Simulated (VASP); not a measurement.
A run of VASP 6.6.1 is set up as follows.

Contents of INCAR:

```
SYSTEM = AlPCl2
PREC = Accurate ; ENCUT = 400
EDIFF = 1E-6 ; ISMEAR = 0
SIGMA = 0.02 ; LREAL = .FALSE.
LASPH = .TRUE. ; NELM = 120
ALGO = Normal ; ISIF = 2
LWAVE = .FALSE. ; LCHARG = .FALSE.
LDIPOL = .TRUE. ; IDIPOL = 3
DIPOL = 0.5 0.5 0.472 ; GGA = PE
IVDW = 12 ; NBANDS = 19
GGA_COMPAT = .FALSE. ; NELMDL = -8
```

KPOINTS

```
Automatic mesh
0
G
  9 9 1
  0 0 0
```

Contents of POSCAR:

```
AlPCl2
1.0
    3.8770000000      0.0000000000      0.0000000000
   -1.9385000000      3.3575804905      0.0000000000
    0.0000000000      0.0000000000     33.9600000000
Al P Cl
1 1 2
Direct
    0.3333333333      0.6666666667      0.4829056052
    0.6666666667      0.3333333333      0.4610860507
    0.3333333333      0.6666666667      0.5425344344
    0.6666666667      0.3333333333      0.4021928560
```

Potentials or basis: VASP PAW PBE potentials, release 64 (Al, P, Cl).

The run is started by

```sh
$ cat potpaw_PBE.64/Al/POTCAR potpaw_PBE.64/P/POTCAR potpaw_PBE.64/Cl/POTCAR > POTCAR
$ mpirun -np 1 vasp_std > vasp.out
```

Question: Estimate the band gap on the k mesh.

Answer: 1.86 eV.

Question: Predict the dispersion energy per atom.

Answer: -0.177 eV.

Forces in eV/Å, atoms in the order of the input:
```
Al   0.000  0.000 -0.817
P    0.000  0.000  0.732
Cl   0.000  0.000  1.433
Cl   0.000  0.000 -1.348
```

The PBE+D3(BJ) single point behind this (4 atoms in its input) took 2.7 min of wall time on one MPI rank of Intel Xeon 8481C. The host was shared with other jobs, which can slow a run.
